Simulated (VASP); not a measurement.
# Ge (Fd-3m) in VASP: notebook, part 2 of 2

VASP 6.6.1. The steps go on from the part before.

## (3) Single point, LDA

INCAR reads:

```
  ALGO = Normal
  EDIFF = 1E-7
  ENCUT = 520
  ISIF = 2
  ISMEAR = 0
  ISYM = 0
  LASPH = T
  LCHARG = F
  LREAL = F
  LWAVE = F
  NBANDS = 51
  NELM = 100
  PREC = Accurate
  SIGMA = 0.1
```

KPOINTS reads:

```
k-points
0
Gamma
  7 4 12
```

POSCAR reads:

```
Ge
1.0
    5.6214484582      0.0000000000      0.0000000000
   -2.8107242291      8.4321726873      0.0000000000
   -2.8107242291      0.0000000000      2.8107242291
Ge
6
Direct
    0.3333333333      0.6666666667      0.0000000000
    0.0000000000      0.0000000000      0.0000000000
    0.6666666667      0.3333333333      0.0000000000
    0.7500000000      0.5000000000      0.5000000000
    0.4166666667      0.8333333333      0.5000000000
    0.0833333333      0.1666666667      0.5000000000
```

Potentials or basis: VASP PAW LDA potentials, release 64 (Ge_d).

Started as:

```console
cat potpaw_LDA.64/Ge_d/POTCAR > POTCAR
mpirun -np 1 vasp_std > vasp.out
```

OUTCAR:

```text
EDIFF = 1E-7
   ENCUT = 520
   ISIF = 2
   ISMEAR = 0
   ISYM = 0
   LASPH = T
   LREAL = F
   NELM = 100
   PREC = Accurate

 ion  position               nearest neighbor table
   1  0.333  0.667  0.000-   5 2.43   5 2.43   4 2.43   4 2.43
   2  0.000  0.000  0.000-   6 2.43   5 2.43   5 2.43   6 2.43
   3  0.667  0.333  0.000-   6 2.43   4 2.43   6 2.43   4 2.43
   4  0.750  0.500  0.500-   1 2.43   3 2.43   1 2.43   3 2.43
   5  0.417  0.833  0.500-   1 2.43   1 2.43   2 2.43   2 2.43
   6  0.083  0.167  0.500-   3 2.43   2 2.43   3 2.43   2 2.43

IMPORTANT INFORMATION: All symmetrisations will be switched off!
NOSYMM: (Re-)initialisation of all symmetry stuff for point group C_1.

----------------------------------------------------------------------------------------

                                     Primitive cell

  volume of cell :     133.2312

  direct lattice vectors                    reciprocal lattice vectors
     5.621448458  0.000000000  0.000000000     0.177890095  0.059296698  0.177890095
    -2.810724229  8.432172687  0.000000000     0.000000000  0.118593397  0.000000000
    -2.810724229  0.000000000  2.810724229     0.000000000  0.000000000  0.355780190

  length of vectors
     5.621448458  8.888290439  3.974964325     0.258468316  0.118593397  0.355780190

  position of ions in fractional coordinates (direct lattice)
     0.333333333  0.666666667  0.000000000
     0.000000000  0.000000000  0.000000000
     0.666666667  0.333333333  0.000000000
     0.750000000  0.500000000  0.500000000
     0.416666667  0.833333333  0.500000000
     0.083333333  0.166666667  0.500000000

  ion indices of the primitive-cell ions
   primitive index   ion index
                 1           1
                 2           2
                 3           3
                 4           4
                 5           5
                 6           6

----------------------------------------------------------------------------------------

 KPOINTS: k-points

Automatic generation of k-mesh.
 Grid dimensions read from file:
 generate k-points for:    7    4   12

 Generating k-lattice:

  Cartesian coordinates                     Fractional coordinates (reciprocal lattice)
     0.025412871  0.008470957  0.025412871     0.142857143  0.000000000  0.000000000
     0.000000000  0.029648349  0.000000000     0.000000000  0.250000000  0.000000000
     0.000000000  0.000000000  0.029648349     0.000000000  0.000000000  0.083333333

  Length of vectors
     0.036924045  0.029648349  0.029648349

  Shift w.r.t. Gamma in fractional coordinates (k-lattice)
     0.000000000  0.000000000  0.000000000

 -----------------------------------------------------------------------------
|                                                                             |
|           W    W    AA    RRRRR   N    N  II  N    N   GGGG   !!!           |
|           W    W   A  A   R    R  NN   N  II  NN   N  G    G  !!!           |
|           W    W  A    A  R    R  N N  N  II  N N  N  G       !!!           |
|           W WW W  AAAAAA  RRRRR   N  N N  II  N  N N  G  GGG   !            |
|           WW  WW  A    A  R   R   N   NN  II  N   NN  G    G                |
|           W    W  A    A  R    R  N    N  II  N    N   GGGG   !!!           |
[... 23 lines left out ...]
  0.285714 -0.000000  0.000000      2.000000
  0.428571 -0.000000  0.000000      2.000000
  0.000000  0.250000  0.000000      2.000000
  0.142857  0.250000  0.000000      2.000000
[... 16 lines left out ...]
  0.000000  0.250000  0.083333      2.000000
  0.142857  0.250000  0.083333      2.000000
 [... further k-points ...]
   k-points           NKPTS =    170   k-points in BZ     NKDIM =    170   number of bands    NBANDS=     51
   number of dos      NEDOS =    301   number of ions     NIONS =      6
   total plane-waves  NPLWV =  88200
   dimension x,y,z NGX =    42 NGY =   70 NGZ =   30
   dimension x,y,z NGXF=    84 NGYF=  140 NGZF=   60
   ions per type =               6
   NGX,Y,Z   is equivalent  to a cutoff of  12.42, 13.09, 12.55 a.u.
   NGXF,Y,Z  is equivalent  to a cutoff of  24.84, 26.19, 25.09 a.u.
 SYSTEM =  unknown system
   PREC   = accura    normal or accurate (medium, high low for compatibility)
   ISTART =      0    job   : 0-new  1-cont  2-samecut
   ICHARG =      2    charge: 1-file 2-atom 10-const
   ISPIN  =      1    spin polarized calculation?
   LNONCOLLINEAR =      F non collinear calculations
   LSORBIT =      F    spin-orbit coupling
   LASPH  =      T    aspherical Exc in radial PAW
   ENCUT  =  520.0 eV  38.22 Ry    6.18 a.u.  10.45 16.53  7.39*2*pi/ulx,y,z
   NELM   =    100;   NELMIN=  2; NELMDL= -5     # of ELM steps
   EDIFF  = 0.1E-06   stopping-criterion for ELM
   LREAL  =      F    real-space projection
   EDIFFG = 0.1E-05   stopping-criterion for IOM
   NSW    =      0    number of steps for IOM
   IBRION =     -1    ionic relax: 0-MD 1-quasi-New 2-CG
   NFREE  =      0    steps in history (QN), initial steepest desc. (CG)
   ISIF   =      2    stress and relaxation
   ISYM   =      0    0-nonsym 1-usesym 2-fastsym
   POTIM  = 0.5000    time-step for ionic-motion
   TEBEG  =    0.0;   TEEND  =   0.0 temperature during run
   PSTRESS=    0.0 pullay stress
   NELECT =      84.0000    total number of electrons
   NUPDOWN=      -1.0000    fix difference up-down
   EMIN   =  10.00;   EMAX   =-10.00  energy-range for DOS
   EFERMI =   0.00;   METHOD = LEGACY
   ISMEAR =     0;   SIGMA  =   0.10  broadening in eV -4-tet -1-fermi 0-gaus
   EFERMI_NEDOS =   21; number of points for ismear=-14 and -15
   IALGO  =     38    algorithm
   IMIX   =      4    mixing-type and parameters
     AMIX     =   0.40;   BMIX     =  1.00
     AMIX_MAG =   1.60;   BMIX_MAG =  1.00
  volume/ion in A,a.u.               =      22.21       149.85
  Fermi-wavevector in a.u.,A,eV,Ry     =   1.403781  2.652761 26.811645  1.970600
  Thomas-Fermi vector in A             =   2.526408
   LORBIT       =      0    0 simple, 1 ext, 2 COOP (PROOUT), +10 PAW based schemes
   GGA     = CA    functional components
   LHFCALC =     F    Hartree Fock is set to
   AEXX    =    0.0000 exact exchange contribution
   IVDW    =     0    specifies the selected vdW correction
   LEPSILON=     F    determine dielectric tensor
   LRPA    =     F    only Hartree local field effects (RPA)
 non-spin polarized calculation
 Gauss-broadening in eV      SIGMA  =   0.10
  energy-cutoff  :      520.00
  volume of cell :      133.23
 maximum number of plane-waves:      3679
 NGX is ok and might be reduce to    42

 number of electron      83.9999986 magnetization

 Free energy of the ion-electron system (eV)
  ---------------------------------------------------
  ext. energy  EPLUGINS =         0.00000000
  ---------------------------------------------------
  free energy    TOTEN  =       -31.17526308 eV

  energy without entropy =      -31.17471543  energy(sigma->0) =      -31.17498925

 E-fermi :   4.9708     XC(G=0): -10.3800

 val. band max:        4.9469601780   @ k =   0.0000   0.0000   0.0000
 cond. band min:       5.1618082486   @ k =   0.4286   0.5000   0.0000
 fundamental gap:      0.2148480706
 Fermi energy:         4.9707918323

 k-point     1 :       0.0000    0.0000    0.0000
  band No.  band energies     occupation
      1     -20.0816      2.00000
      2     -20.0815      2.00000
      3     -20.0814      2.00000
      4     -20.0813      2.00000
      5     -20.0540      2.00000
      6     -20.0539      2.00000
[... 1285 lines left out ...]
     50       9.4987      0.00000
     51      10.0225      0.00000

 [... further k-points ...]

------------------------ aborting loop because EDIFF is reached ----------------------------------------

  FORCE on cell =-STRESS in cart. coord.  units (eV):
  Direction    XX          YY          ZZ          XY          YZ          ZX
  --------------------------------------------------------------------------------------
  -------------------------------------------------------------------------------------
  Total        0.1104225      0.1093048      0.1156343      0.0025112      0.0002952      0.0050048
  in kB        1.3278903      1.3144491      1.3905655      0.0301981      0.0035494      0.0601855
  external PRESSURE =       1.3443017 kB  Pullay stress =       0.0000000 kB

 VOLUME and BASIS-vectors are now :
 -----------------------------------------------------------------------------
  energy-cutoff  :      520.00
  volume of cell :      133.23
      direct lattice vectors                 reciprocal lattice vectors
     5.621448458  0.000000000  0.000000000     0.177890095  0.059296698  0.177890095
    -2.810724229  8.432172687  0.000000000     0.000000000  0.118593397  0.000000000
    -2.810724229  0.000000000  2.810724229     0.000000000  0.000000000  0.355780190

 POSITION                                       TOTAL-FORCE (eV/Angst)
 -----------------------------------------------------------------------------------
     -0.00000      5.62145      0.00000        -0.000405      0.001419     -0.000257
      0.00000      0.00000      0.00000        -0.000153      0.001280     -0.000254
      2.81072      2.81072      0.00000         0.000125      0.001141     -0.000234
      1.40536      4.21609      1.40536         0.000150     -0.001278      0.000254
     -1.40536      7.02681      1.40536         0.000406     -0.001423      0.000258
     -1.40536      1.40536      1.40536        -0.000124     -0.001139      0.000234
 -----------------------------------------------------------------------------------
    total drift:                                0.000002     -0.000013     -0.000001

  FREE ENERGIE OF THE ION-ELECTRON SYSTEM (eV)
  ---------------------------------------------------
  free  energy   TOTEN  =       -31.1752630765 eV

  energy  without entropy=      -31.1747154325  energy(sigma->0) =      -31.17498925
```

OSZICAR:

```text
N       E                     dE             d eps       ncg     rms          rms(c)
DAV:   1     0.917312656268E+03    0.91731E+03   -0.40122E+04 19697   0.452E+03
DAV:   2     0.144964774510E+03   -0.77235E+03   -0.75049E+03 17340   0.988E+02
DAV:   3    -0.189178796013E+02   -0.16388E+03   -0.16033E+03 18576   0.247E+02
DAV:   4    -0.313838225129E+02   -0.12466E+02   -0.12355E+02 20148   0.762E+01
DAV:   5    -0.317149002727E+02   -0.33108E+00   -0.33033E+00 19612   0.140E+01    0.589E+00
DAV:   6    -0.313557856180E+02    0.35911E+00   -0.21169E-01 19991   0.270E+00    0.334E+00
DAV:   7    -0.311724140146E+02    0.18337E+00   -0.25216E-01 18685   0.247E+00    0.236E-01
DAV:   8    -0.311749608458E+02   -0.25468E-02   -0.21640E-02 24379   0.188E+00    0.138E-01
DAV:   9    -0.311752584747E+02   -0.29763E-03   -0.10050E-03 21560   0.885E-01    0.269E-02
DAV:  10    -0.311752620486E+02   -0.35739E-05   -0.17747E-04 22420   0.252E-01    0.156E-02
DAV:  11    -0.311752615728E+02    0.47577E-06   -0.59146E-05 22089   0.244E-01    0.712E-03
DAV:  12    -0.311752631817E+02   -0.16089E-05   -0.16526E-05 18831   0.696E-02    0.338E-03
DAV:  13    -0.311752630672E+02    0.11449E-06   -0.59528E-06 22070   0.589E-02    0.192E-03
DAV:  14    -0.311752630843E+02   -0.17066E-07   -0.10758E-06 19093   0.267E-02    0.807E-04
DAV:  15    -0.311752630765E+02    0.77926E-08   -0.31427E-07 13073   0.809E-03
   1 F= -.31175263E+02 E0= -.31174989E+02  d E =-.547644E-03
```

It took 27 min on 1 thread of Intel Xeon Platinum 8259CL at 2.50GHz (Skylake/Cascade Lake), shared host; peak memory 0.78 GiB.

What came out:

```
Free energy            : -31.1753 eV
Pressure               : 0.1 GPa
Band gap on the k mesh : 0.03 eV
```

Caveat: the smearing spreads over this small gap.

The gap in the log of VASP goes by the Fermi energy; the results here count the filled bands.